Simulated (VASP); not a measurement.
# Sc2F3 (P-3m1) in VASP: notebook

Sc2F3 is run at these levels: PBE; tasks: single point.

Everything below comes from runs of VASP 6.6.1. Logs are shortened: lines on timing, memory, paths and dates and some standing lists are left out, and cuts for length are marked.

## Step 1: The cell of the first run

The structure is trigonal, space group P-3m1 (No. 164). The conventional cell has a = 3.408 Å, b = 3.408 Å, c = 6.842 Å, α = 90.00°, β = 90.00°, γ = 120.00°. Within 3.0 Å of Sc (site symmetry 3m) lie 6 F at 2.25 to 2.33 Å. Within 3.1 Å of F (site symmetry 3m) lie 3 Sc at 2.25 Å and 6 F at 2.92 to 3.06 Å. F (site symmetry -3m) has 6 Sc at 2.33 Å and 6 F at 3.06 Å within 3.1 Å.

The cell was generated, and may not be a known phase.

## Step 2: Single point, PBE

Input file INCAR:

```
SYSTEM = Sc2F3
PREC = Accurate ; ENCUT = 600
EDIFF = 1E-6 ; ISMEAR = 0
SIGMA = 0.2 ; LREAL = .False.
LASPH = .True. ; NELM = 120
ALGO = Normal ; ISIF = 2
LWAVE = .False. ; LCHARG = .False.
GGA = PE ; NBANDS = 30
GGA_COMPAT = .False.
```

Input file KPOINTS:

```
regular mesh
0
Gamma
  5 5 3
  0 0 0
```

Input file POSCAR:

```
Sc2F3
1.0
    3.4081291639      0.0000000000      0.0000000000
   -1.7040645819      2.9515264353      0.0000000000
    0.0000000000      0.0000000000      6.8417633032
Sc F
2 3
Direct
    0.6666666667      0.3333333333      0.3168767147
    0.3333333333      0.6666666667      0.6831232853
    0.3333333333      0.6666666667      0.1573418171
    0.0000000000      0.0000000000      0.5000000000
    0.6666666667      0.3333333333      0.8426581829
```

Potentials or basis: VASP PAW PBE potentials, release 64 (Sc_sv, F).

Command:

```
$ cat potpaw_PBE.64/Sc_sv/POTCAR potpaw_PBE.64/F/POTCAR > POTCAR
$ mpirun -np 1 vasp_std > vasp.out
```

OUTCAR:

```text
SYSTEM = Sc2F3
   PREC = Accurate
   ENCUT = 600
   EDIFF = 1E-6
   ISMEAR = 0
   LREAL = .False.
   LASPH = .True.
   NELM = 120
   ISIF = 2
   GGA = PE

 ion  position               nearest neighbor table
   1  0.667  0.333  0.317-   3 2.25   3 2.25   3 2.25   4 2.33   4 2.33   4 2.33   2 3.19   2 3.19
                             2 3.19
   2  0.333  0.667  0.683-   5 2.25   5 2.25   5 2.25   4 2.33   4 2.33   4 2.33   1 3.19   1 3.19
                             1 3.19
   3  0.333  0.667  0.157-   1 2.25   1 2.25   1 2.25
   4  0.000  0.000  0.500-   1 2.33   2 2.33   2 2.33   1 2.33   1 2.33   2 2.33
   5  0.667  0.333  0.843-   2 2.25   2 2.25   2 2.25

  LATTYP: Found a hexagonal cell.
 ALAT       =     3.4081291639
 C/A-ratio  =     2.0074835707

  Lattice vectors:

 A1 = (   3.4081291639,   0.0000000000,   0.0000000000)
 A2 = (  -1.7040645819,   2.9515264353,   0.0000000000)
 A3 = (   0.0000000000,   0.0000000000,   6.8417633032)

Analysis of symmetry for initial positions (statically):
=====================================================================
 Subroutine PRICEL returns:
 Original cell was already a primitive cell.

 Routine SETGRP: Setting up the symmetry group for a
 hexagonal supercell.

 Subroutine GETGRP returns: Found 12 space group operations
 (whereof 12 operations were pure point group operations)
 out of a pool of 24 trial point group operations.

The static configuration has the point symmetry D_3d.

Analysis of symmetry for dynamics (positions and initial velocities):
=====================================================================
 Subroutine PRICEL returns:
 Original cell was already a primitive cell.

 Routine SETGRP: Setting up the symmetry group for a
 hexagonal supercell.

 Subroutine GETGRP returns: Found 12 space group operations
 (whereof 12 operations were pure point group operations)
 out of a pool of 24 trial point group operations.

The dynamic configuration has the point symmetry D_3d.

 Subroutine INISYM returns: Found 12 space group operations
 (whereof 12 operations are pure point group operations),
 and found     1 'primitive' translations

----------------------------------------------------------------------------------------

                                     Primitive cell

  volume of cell :      68.8226

  direct lattice vectors                    reciprocal lattice vectors
     3.408129164  0.000000000  0.000000000     0.293416110  0.169403870  0.000000000
[... 80 lines left out ...]
   LREAL  =      F    real-space projection
   EDIFFG = 0.1E-04   stopping-criterion for IOM
   NSW    =      0    number of steps for IOM
   IBRION =     -1    ionic relax: 0-MD 1-quasi-New 2-CG
   NFREE  =      0    steps in history (QN), initial steepest desc. (CG)
   ISIF   =      2    stress and relaxation
   ISYM   =      2    0-nonsym 1-usesym 2-fastsym
   POTIM  = 0.5000    time-step for ionic-motion
   TEBEG  =    0.0;   TEEND  =   0.0 temperature during run
   PSTRESS=    0.0 pullay stress
   NELECT =      43.0000    total number of electrons
   NUPDOWN=      -1.0000    fix difference up-down
   EMIN   =  10.00;   EMAX   =-10.00  energy-range for DOS
   EFERMI =   0.00;   METHOD = LEGACY
   ISMEAR =     0;   SIGMA  =   0.20  broadening in eV -4-tet -1-fermi 0-gaus
   EFERMI_NEDOS =   21; number of points for ismear=-14 and -15
   IALGO  =     38    algorithm
   IMIX   =      4    mixing-type and parameters
     AMIX     =   0.40;   BMIX     =  1.00
     AMIX_MAG =   1.60;   BMIX_MAG =  1.00
  volume/ion in A,a.u.               =      13.76        92.89
  Fermi-wavevector in a.u.,A,eV,Ry     =   1.399547  2.644760 26.650153  1.958731
  Thomas-Fermi vector in A             =   2.522595
   LORBIT       =      0    0 simple, 1 ext, 2 COOP (PROOUT), +10 PAW based schemes
   GGA     = PE    functional components
   LHFCALC =     F    Hartree Fock is set to
   AEXX    =    0.0000 exact exchange contribution
   IVDW    =     0    specifies the selected vdW correction
   LEPSILON=     F    determine dielectric tensor
   LRPA    =     F    only Hartree local field effects (RPA)
 non-spin polarized calculation
 Gauss-broadening in eV      SIGMA  =   0.20
  energy-cutoff  :      600.00
  volume of cell :       68.82
 maximum number of plane-waves:      2319
 NGX is ok and might be reduce to    28
   NGX = 13   NGY = 13   NGZ = 27

 number of electron      43.0000006 magnetization

 Free energy of the ion-electron system (eV)
  ---------------------------------------------------
  ext. energy  EPLUGINS =         0.00000000
  ---------------------------------------------------
  free energy    TOTEN  =       -30.94192723 eV

  energy without entropy =      -30.88844188  energy(sigma->0) =      -30.91518456

 E-fermi :   5.6868     XC(G=0): -10.1089

 val. band max:        5.6219165397   @ k =   0.2000  -0.0000   0.3333
 cond. band min:       5.7918828570   @ k =   0.4000   0.2000   0.0000
 fundamental gap:      0.1699663173
 Fermi energy:         5.6868406858

 k-point     1 :       0.0000    0.0000    0.0000
  band No.  band energies     occupation
      1     -45.0085      2.00000
      2     -44.9613      2.00000
      3     -24.1792      2.00000
      4     -23.6214      2.00000
      5     -23.6214      2.00000
      6     -23.5981      2.00000
[... 385 lines left out ...]
     29       8.2136      0.00000
     30       8.6225      0.00000

------------------------ aborting loop because EDIFF is reached ----------------------------------------

  FORCE on cell =-STRESS in cart. coord.  units (eV):
  Direction    XX          YY          ZZ          XY          YZ          ZX
  --------------------------------------------------------------------------------------
  -------------------------------------------------------------------------------------
  Total        0.1982842      0.1982842      0.3185269      0.0000000      0.0000000      0.0000000
  in kB        4.6160233      4.6160233      7.4152527      0.0000000      0.0000000      0.0000000
  external PRESSURE =       5.5490998 kB  Pullay stress =       0.0000000 kB

 VOLUME and BASIS-vectors are now :
 -----------------------------------------------------------------------------
  energy-cutoff  :      600.00
  volume of cell :       68.82
      direct lattice vectors                 reciprocal lattice vectors
     3.408129164  0.000000000  0.000000000     0.293416110  0.169403870  0.000000000
    -1.704064582  2.951526435  0.000000000     0.000000000  0.338807740  0.000000000
     0.000000000  0.000000000  6.841763303     0.000000000  0.000000000  0.146161151

 POSITION                                       TOTAL-FORCE (eV/Angst)
 -----------------------------------------------------------------------------------
      1.70406      0.98384      2.16800        -0.000000     -0.000000     -0.058252
     -0.00000      1.96768      4.67377         0.000000      0.000000      0.058252
     -0.00000      1.96768      1.07650        -0.000000     -0.000000      0.003903
      0.00000      0.00000      3.42088         0.000000      0.000000      0.000000
      1.70406      0.98384      5.76527         0.000000      0.000000     -0.003903
 -----------------------------------------------------------------------------------
    total drift:                               -0.000000      0.000000      0.000000

  FREE ENERGIE OF THE ION-ELECTRON SYSTEM (eV)
  ---------------------------------------------------
  free  energy   TOTEN  =       -30.9419272337 eV

  energy  without entropy=      -30.8884418797  energy(sigma->0) =      -30.91518456
```

stdout:

```text
POSCAR found type information on POSCAR ScF
 POSCAR found :  2 types and       5 ions
 scaLAPACK will be used
 LDA part: xc-table for (Slater+PW92), standard interpolation
 POSCAR, INCAR and KPOINTS ok, starting setup
 FFT: planning ... GRIDC
 FFT: planning ... GRID_SOFT
 FFT: planning ... GRID
 WAVECAR not read
 entering main loop
```

Run time: 48 s. Hardware: 1 thread of Intel Xeon 8481C, shared host; peak memory 0.2 GiB.

What came out:

- Free energy: -30.9419 eV
- Pressure: 0.6 GPa
- Largest force: 0.058 eV/Å
- Band gap on the k mesh: zero (an odd number of electrons rules out a gap without spin polarisation)

Forces in eV/Å, atoms in the order of the input:
```
Sc   0.000  0.000 -0.058
Sc   0.000  0.000  0.058
F    0.000  0.000  0.004
F    0.000  0.000  0.000
F    0.000  0.000 -0.004
```

Stress tensor (GPa, compression positive):
```
0.46 0.00 0.00
0.00 0.46 0.00
0.00 0.00 0.74
```

Caveat: the k points lie up to 0.43 Å⁻¹ apart, too coarse for converged energies and pressures of a metal; an odd number of electrons without spin polarisation forces a metal; a magnetic or distorted state may lie lower.

## Step 3: Single point, PBE

This run uses another cell than the first one, of 12.59 Å³/atom.

Input file INCAR:

```
SYSTEM = Sc2F3
PREC     = Accurate       ! precision mode
ENCUT    = 600            ! plane-wave cutoff, eV
EDIFF    = 1E-6           ! SCF threshold, eV
ISMEAR   = 0              ! smearing method
SIGMA    = 0.2            ! smearing width, eV
LREAL    = .False.        ! projectors in reciprocal space
LASPH    = .True.         ! aspherical terms in the spheres
NELM     = 120            ! most SCF steps
ALGO     = Normal         ! electronic algorithm
ISIF     = 2              ! what is computed and relaxed
LWAVE    = .False.        ! write WAVECAR
LCHARG   = .False.        ! write CHGCAR
GGA      = PE             ! functional
NBANDS   = 30             ! bands
GGA_COMPAT= .False.
```

Input file KPOINTS:

```
Automatic mesh
0
Gamma
  5 5 4
  0 0 0
```

Input file POSCAR:

```
Sc2F3
1.0
    3.9236062605     -0.0000000029      0.0000000000
   -1.9618031278      3.3979426975      0.0000000000
    0.0000000000      0.0000000000      4.7230199725
Sc F
2 3
Direct
    0.3333333333      0.6666666667      0.1986182466
    0.6666666667      0.3333333333      0.8013817534
    0.0000000000      0.0000000000      0.0000000000
    0.3333333333      0.6666666667      0.7081011849
    0.6666666667      0.3333333333      0.2918988151
```

Potentials or basis: VASP PAW PBE potentials, release 64 (Sc_sv, F).

Command:

```
$ cat potpaw_PBE.64/Sc_sv/POTCAR potpaw_PBE.64/F/POTCAR > POTCAR
$ mpirun -np 1 vasp_std > vasp.out
```

OUTCAR:

```text
SYSTEM = Sc2F3
   PREC = Accurate
   ENCUT = 600
   EDIFF = 1E-6
   ISMEAR = 0
   LREAL = .False.
   LASPH = .True.
   NELM = 120
   ISIF = 2
   GGA = PE

 ion  position               nearest neighbor table
   1  0.333  0.667  0.199-   5 2.31   5 2.31   5 2.31   4 2.32   4 2.41   3 2.45   3 2.45   3 2.45
                             2 2.94   2 2.94   2 2.94
   2  0.667  0.333  0.801-   4 2.31   4 2.31   4 2.31   5 2.32   5 2.41   3 2.45   3 2.45   3 2.45
                             1 2.94   1 2.94   1 2.94
   3  0.000  0.000  0.000-   1 2.45   2 2.45   2 2.45   1 2.45   2 2.45   1 2.45
   4  0.333  0.667  0.708-   2 2.31   2 2.31   2 2.31   1 2.32   1 2.41
   5  0.667  0.333  0.292-   1 2.31   1 2.31   1 2.31   2 2.32   2 2.41

  LATTYP: Found a hexagonal cell.
 ALAT       =     3.9236062605
 C/A-ratio  =     1.2037446316

  Lattice vectors:

 A1 = (   3.9236062605,  -0.0000000029,   0.0000000000)
 A2 = (  -1.9618031278,   3.3979426975,   0.0000000000)
 A3 = (   0.0000000000,   0.0000000000,   4.7230199725)

Analysis of symmetry for initial positions (statically):
[... 174 lines left out ...]
 val. band max:        6.7786649638   @ k =   0.2000   0.2000   0.0000
 cond. band min:       6.9004951064   @ k =   0.4000   0.0000   0.5000
 fundamental gap:      0.1218301426
 Fermi energy:         6.7828184586

 k-point     1 :       0.0000    0.0000    0.0000
  band No.  band energies     occupation
      1     -43.8405      2.00000
      2     -43.7152      2.00000
      3     -22.7134      2.00000
      4     -22.6219      2.00000
      5     -22.6219      2.00000
      6     -22.4208      2.00000
[... 550 lines left out ...]
     29       9.3263      0.00000
     30       9.4828      0.00000

------------------------ aborting loop because EDIFF is reached ----------------------------------------

  FORCE on cell =-STRESS in cart. coord.  units (eV):
  Direction    XX          YY          ZZ          XY          YZ          ZX
  --------------------------------------------------------------------------------------
  -------------------------------------------------------------------------------------
  Total        0.0025263      0.0025263      0.0295692     -0.0000000     -0.0000000     -0.0000000
  in kB        0.0642796      0.0642796      0.7523651     -0.0000000     -0.0000000     -0.0000000
  external PRESSURE =       0.2936414 kB  Pullay stress =       0.0000000 kB

 VOLUME and BASIS-vectors are now :
 -----------------------------------------------------------------------------
  energy-cutoff  :      600.00
  volume of cell :       62.97
      direct lattice vectors                 reciprocal lattice vectors
     3.923606261 -0.000000003  0.000000000     0.254867572  0.147147861  0.000000000
    -1.961803128  3.397942697  0.000000000     0.000000000  0.294295722  0.000000000
     0.000000000  0.000000000  4.723019973     0.000000000  0.000000000  0.211728937

 POSITION                                       TOTAL-FORCE (eV/Angst)
 -----------------------------------------------------------------------------------
      0.00000      2.26530      0.93808        -0.000000     -0.000000      0.033468
      1.96180      1.13265      3.78494        -0.000000      0.000000     -0.033468
      0.00000      0.00000      0.00000        -0.000000     -0.000000      0.000000
      0.00000      2.26530      3.34438        -0.000000     -0.000000     -0.014747
      1.96180      1.13265      1.37864         0.000000      0.000000      0.014747
 -----------------------------------------------------------------------------------
    total drift:                               -0.000000      0.000000      0.000000

  FREE ENERGIE OF THE ION-ELECTRON SYSTEM (eV)
  ---------------------------------------------------
  free  energy   TOTEN  =       -30.6914306913 eV

  energy  without entropy=      -30.6283871665  energy(sigma->0) =      -30.65990893
```

OSZICAR:

```text
N       E                     dE             d eps       ncg     rms          rms(c)
DAV:   1     0.728116823287E+03    0.72812E+03   -0.22529E+04  1028   0.176E+03
DAV:   2     0.773697282688E+02   -0.65075E+03   -0.63410E+03  1036   0.570E+02
DAV:   3    -0.286800879980E+02   -0.10605E+03   -0.10236E+03  1540   0.218E+02
DAV:   4    -0.335797215865E+02   -0.48996E+01   -0.48583E+01  1622   0.563E+01
DAV:   5    -0.336309590082E+02   -0.51237E-01   -0.50973E-01  1656   0.650E+00    0.120E+01
DAV:   6    -0.307787786844E+02    0.28522E+01   -0.16875E+01  1804   0.329E+01    0.530E+00
DAV:   7    -0.307048923883E+02    0.73886E-01   -0.82431E-01  1446   0.780E+00    0.330E+00
DAV:   8    -0.307005129342E+02    0.43795E-02   -0.35248E-01  1424   0.455E+00    0.717E-01
DAV:   9    -0.306916862101E+02    0.88267E-02   -0.36192E-02  1684   0.187E+00    0.263E-01
DAV:  10    -0.306915261866E+02    0.16002E-03   -0.12803E-02  1518   0.965E-01    0.148E-01
DAV:  11    -0.306914550914E+02    0.71095E-04   -0.84600E-04  1514   0.287E-01    0.850E-02
DAV:  12    -0.306914346336E+02    0.20458E-04   -0.65671E-04  1552   0.204E-01    0.226E-02
DAV:  13    -0.306914314443E+02    0.31893E-05   -0.77897E-05  1492   0.918E-02    0.978E-03
DAV:  14    -0.306914306913E+02    0.75302E-06   -0.93661E-06  1264   0.268E-02
   1 F= -.30691431E+02 E0= -.30659909E+02  d E =-.630435E-01
```

It took 48 s on 1 thread of AMD EPYC (Zen 3), shared host; peak memory 0.17 GiB.

What came out:

* Free energy: -30.6914 eV
* Pressure: 0.0 GPa
* Largest force: 0.033 eV/Å
* Band gap on the k mesh: zero (an odd number of electrons rules out a gap without spin polarisation)

Forces in eV/Å, atoms in the order of the input:
```
Sc   0.000  0.000  0.033
Sc   0.000  0.000 -0.033
F    0.000  0.000  0.000
F    0.000  0.000 -0.015
F    0.000  0.000  0.015
```

Caveat: the k points lie up to 0.37 Å⁻¹ apart, too coarse for converged energies and pressures of a metal; an odd number of electrons without spin polarisation forces a metal; a magnetic or distorted state may lie lower.

The gap in the log of VASP goes by the Fermi energy; the results here count the filled bands.